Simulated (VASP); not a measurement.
# ZnCu (Pm-3m) in VASP: notebook, part 2 of 2

VASP 6.6.1. The steps go on from the part before.

## Step 4: Relaxation of cell and atoms, PBE, target pressure 2 GPa, at which the enthalpy is minimised

Contents of INCAR:

```
SYSTEM = ZnCu
PREC = Accurate
ENCUT = 600
EDIFF = 1E-7
ISMEAR = 0
SIGMA = 0.1
LREAL = .FALSE.
LASPH = .TRUE.
NELM = 120
ALGO = Normal
ISIF = 3
LWAVE = .FALSE.
LCHARG = .FALSE.
GGA = PE
IBRION = 2
NSW = 80
EDIFFG = -0.01
PSTRESS = 20.0
GGA_COMPAT = .FALSE.
NELMIN = 4
```

Contents of KPOINTS:

```
regular mesh
0
G
  10 10 10
  0 0 0
```

Contents of POSCAR:

```
ZnCu
1.0
    2.9450000000      0.0000000000      0.0000000000
    0.0000000000      2.9450000000      0.0000000000
    0.0000000000      0.0000000000      2.9450000000
Zn Cu
1 1
Direct
    0.5000000000      0.5000000000      0.5000000000
    0.0000000000      0.0000000000      0.0000000000
```

Potentials or basis: VASP PAW PBE potentials, release 64 (Zn, Cu).

Started as:

```sh
> cat potpaw_PBE.64/Zn/POTCAR potpaw_PBE.64/Cu/POTCAR > POTCAR
> mpirun -np 1 vasp_std > vasp.out
```

OUTCAR:

```text
SYSTEM = ZnCu
   PREC = Accurate
   ENCUT = 600
   EDIFF = 1E-7
   ISMEAR = 0
   LREAL = .FALSE.
   LASPH = .TRUE.
   NELM = 120
   ISIF = 3
   GGA = PE
   IBRION = 2
   NSW = 80
   EDIFFG = -0.01
   PSTRESS = 20.0
   NELMIN = 4

 ion  position               nearest neighbor table
   1  0.500  0.500  0.500-   2 2.55   2 2.55   2 2.55   2 2.55   2 2.55   2 2.55   2 2.55   2 2.55

   2  0.000  0.000  0.000-   1 2.55   1 2.55   1 2.55   1 2.55   1 2.55   1 2.55   1 2.55   1 2.55

  LATTYP: Found a simple cubic cell.
 ALAT       =     2.9450000000

  Lattice vectors:

 A1 = (   2.9450000000,   0.0000000000,   0.0000000000)
 A2 = (   0.0000000000,   2.9450000000,   0.0000000000)
 A3 = (   0.0000000000,   0.0000000000,   2.9450000000)

Analysis of symmetry for initial positions (statically):
=====================================================================
 Subroutine PRICEL returns:
 Original cell was already a primitive cell.

 Routine SETGRP: Setting up the symmetry group for a
 simple cubic supercell.

 Subroutine GETGRP returns: Found 48 space group operations
 (whereof 48 operations were pure point group operations)
 out of a pool of 48 trial point group operations.

The static configuration has the point symmetry O_h .

[... 170 lines left out ...]
  Total        0.4713500      0.4713500      0.4713500      0.0000000      0.0000000      0.0000000
  in kB       29.5663848     29.5663848     29.5663848      0.0000000      0.0000000      0.0000000
  external PRESSURE =       9.5663848 kB  Pullay stress =      20.0000000 kB
[... 63 lines left out ...]
--------------------------------------- Ionic step        3  -------------------------------------------

 number of electron      23.0000006 magnetization

 Free energy of the ion-electron system (eV)
  ---------------------------------------------------
  ext. energy  EPLUGINS =         0.00000000
  ---------------------------------------------------
  free energy    TOTEN  =        -5.00610715 eV

  energy without entropy =       -5.00328765  energy(sigma->0) =       -5.00469740

 E-fermi :   5.5796     XC(G=0): -12.3629

 val. band max:        5.5510327935   @ k =   0.4000   0.4000   0.4000
 cond. band min:       5.7115119545   @ k =   0.3000   0.1000   0.1000
 fundamental gap:      0.1604791611
 Fermi energy:         5.5796317587

 k-point     1 :       0.0000    0.0000    0.0000
  band No.  band energies     occupation
      1      -4.8091      2.00000
      2      -2.3517      2.00000
      3      -2.3517      2.00000
      4      -1.6680      2.00000
      5      -1.6680      2.00000
      6      -1.6680      2.00000
      7       1.9157      2.00000
      8       1.9157      2.00000
      9       2.7526      2.00000
     10       2.7526      2.00000
     11       2.7526      2.00000
     12      11.6814      0.00000
     13      11.6814      0.00000
     14      11.6814      0.00000
[... 401 lines left out ...]
      2      -2.1594      2.00000
      3      -2.0139      2.00000
      4      -1.8115      2.00000
      5      -1.7121      2.00000
      6      -1.6418      2.00000
      7       1.8636      2.00000
      8       1.9128      2.00000
      9       2.3450      2.00000
     10       2.3962      2.00000
     11       2.6719      2.00000
     12       5.7115      0.06217
     13      12.2894      0.00000
     14      12.4068      0.00000
     15      19.3696      0.00000

 [... further k-points ...]
[... 5 lines left out ...]
  --------------------------------------------------------------------------------------
  -------------------------------------------------------------------------------------
  Total        0.3260545      0.3260545      0.3260545      0.0000000      0.0000000     -0.0000000
  in kB       20.3110145     20.3110145     20.3110145      0.0000000      0.0000000     -0.0000000
  external PRESSURE =       0.3110145 kB  Pullay stress =      20.0000000 kB
[... 21 lines left out ...]
  energy  without entropy=       -5.0032876504  energy(sigma->0) =       -5.00469740

  enthalpy is  TOTEN    =        -4.6850453738 eV   P V=        0.3210617738

 reached required accuracy - stopping structural energy minimisation
```

CONTCAR:

```text
ZnCu
   1.00000000000000
     2.9518190362383154    0.0000000000000000    0.0000000000000000
     0.0000000000000000    2.9518190362383154    0.0000000000000000
     0.0000000000000000    0.0000000000000000    2.9518190362383154
  Zn              Cu
     1     1
Direct
     0.5000000000000000    0.5000000000000000    0.5000000000000000
     0.0000000000000000    0.0000000000000000    0.0000000000000000

  0.00000000E+00  0.00000000E+00  0.00000000E+00
  0.00000000E+00  0.00000000E+00  0.00000000E+00
```

Run time: 40 s. Hardware: 1 thread of Intel Xeon (Emerald Rapids), shared host; peak memory 0.16 GiB.

What came out:

| Item | Value |
| --- | --- |
| Free energy | -5.0061 eV |
| Relaxed volume | 12.86 Å³/atom |
| Relaxed cell | a = 2.952 Å, b = 2.952 Å, c = 2.952 Å, α = 90.00°, β = 90.00°, γ = 90.00° |
| Space group after relaxing (to 0.1 Å) | Pm-3m (No. 221) |
| Energy change on relaxing (the run minimises the enthalpy) | -1.4 meV/atom |
| Ionic steps | 3 |
| Pressure after relaxing | 2.0 GPa |
| Band gap on the k mesh | zero (an odd number of electrons rules out a gap without spin polarisation) |

The path:
| step | energy change (eV) | largest force (eV/Å) | pressure (GPa) | volume (Å³) |
| --- | --- | --- | --- | --- |
| 1 | 0.0000 | 0.0000 | 2.96 | 25.54 |
| 2 | -0.0039 | 0.0000 | 1.53 | 25.82 |
| 3 | -0.0027 | 0.0000 | 2.03 | 25.72 |

Final structure:
```
Zn Cu
1.0
     2.95182    0.00000    0.00000
     0.00000    2.95182    0.00000
     0.00000    0.00000    2.95182
Zn Cu
1 1
Direct
  0.50000 0.50000 0.50000
  0.00000 0.00000 0.00000
```

Caveat: the cell is relaxed towards a set pressure, so the run minimises the enthalpy, not the energy.

## Step 5: The runs side by side

```tsv
task	cell	gap on the mesh (eV)	pressure (GPa)
relaxation of cell and atoms	relaxed from a = 2.945 Å, 2 atoms	none	0.0
single point	a = 2.893 Å, 2 atoms	none	10.6
relaxation of cell and atoms	relaxed to 2 GPa from a = 2.945 Å, 2 atoms	none	2.0
```

Alike in all rows: level PBE; potentials or basis VASP PAW PBE potentials, release 64 (Zn, Cu); no spin polarisation; k mesh 10 × 10 × 10; cutoff (eV) 600; smearing gaussian 0.1 eV.

Caveats: the cell stands under pressure (at least some runs); the cell is relaxed towards a set pressure, so the run minimises the enthalpy, not the energy (at least some runs).

Total energies depend on the potentials used, so only differences within one code and one set of settings carry meaning.

The gap in the log of VASP goes by the Fermi energy; the results here count the filled bands.